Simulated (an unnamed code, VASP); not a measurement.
**BaTiO3 in VASP and in the unnamed code**

Contents of POSCAR:

```
BaTiO3
1.0
    3.9940382582      0.0000000000      0.0000000000
    0.0000000000      3.9940382582      0.0499254782
    0.0000000000      0.0499254782      3.9940382582
Ba Ti O
1 1 3
Direct
    0.5000000000      0.5000000000      0.5000000000
    0.0000000000      0.0000000000      0.0000000000
    0.5000000000      0.0000000000      0.0000000000
    0.0000000000      0.5000000000      0.0000000000
    0.0000000000      0.0000000000      0.5000000000
```

Contents of INCAR.step1:

```
PREC = Accurate
ENCUT = 520
ISMEAR = 0
SIGMA = 0.05
LREAL = F
LASPH = T
NELM = 80
NBANDS = 28
GGA = PE
ALGO = Normal
EDIFF = 1E-4
LWAVE = T
LCHARG = F
```

The input INCAR.step2:

```
PREC = Accurate
ENCUT = 520
EDIFF = 1E-6
ISMEAR = 0
SIGMA = 0.05
LREAL = F
LASPH = T
NELM = 80
ALGO = Normal
ISIF = 2
LWAVE = F
LCHARG = F
METAGGA = R2SCAN
LMIXTAU = T
NBANDS = 28
ISTART = 1
```

KPOINTS

```
Automatic mesh
0
Gamma
  8 8 8
```

Input for the unnamed code:

```yaml
crystal:
  lattice:
    - [3.9940382582, 0.0, 0.0]
    - [0.0, 3.9940382582, 0.0499254782]
    - [0.0, 0.0499254782, 3.9940382582]
  atoms:
    - { symbol: Ba, position: [0.5, 0.5, 0.5] }
    - { symbol: Ti, position: [0.0, 0.0, 0.0] }
    - { symbol: O, position: [0.5, 0.0, 0.0] }
    - { symbol: O, position: [0.0, 0.5, 0.0] }
    - { symbol: O, position: [0.0, 0.0, 0.5] }
basis:
  ecutwfc: 500
kpoints:
  mp_grid: { grid: [8, 8, 8] }
hamiltonian:
  xc: r2scan
scf:
  occupations: { method: gaussian, width: 0.05 }
output:
  forces: true
  stress: true
  eigenvalues: true
```

Change from the starting cell: strain +0.0250 x Voigt [0, 0, 0, 1, 0, 0], atoms carried along.

Alike in both runs: task single point; functional r2SCAN; k mesh 8 × 8 × 8; occupations gaussian, width 0.05 eV; no spin polarisation.

```csv
,VASP,unnamed code
version,VASP 6.6.1,unnamed code
potentials or method,"VASP PAW PBE potentials, release 64 (Ba_sv, Ti_sv, O)","scalar-relativistic, plane waves, PAW"
plane-wave cutoff (eV),520,500
valence electrons in the cell,40,40
```

VASP gave:

| Item | Value |
| --- | --- |
| gap on the k mesh at the Fermi level (eV) | 2.08 |
| least direct gap on the mesh (eV) | 2.17 |
| pressure (GPa) | 2.1 |
| traceless stress, the component that is largest in VASP (GPa) | -3.42 |

Problem. Estimate the unnamed code's values.

Solution. gap on the k mesh at the Fermi level (eV): 2.10; least direct gap on the mesh (eV): 2.15; pressure (GPa): 0.1; traceless stress, the component that is largest in VASP (GPa): -3.32.

VASP's potentials were made for PBE, not for r2SCAN.

Neither program's run includes spin-orbit coupling.

Time and hardware:

|  | VASP | unnamed code |
| --- | --- | --- |
| wall time | not given | 31 s |
| run on | 1 core | 1 thread |
| processor | Intel Xeon 6975P-C (Granite Rapids) | AMD EPYC (Zen 3) |
| launch command | `mpirun -np 1 vasp_std > vasp.out` | `dft run input.yaml --threads 1 --pin off --max-ram 2560MiB --backend cpu --events-out ev --progress --plain --runs-dir out` |

Each time is that of a single run on a host shared with other jobs, which can slow it. A run may also have computed things that aren't shown. The unnamed code was a development build.
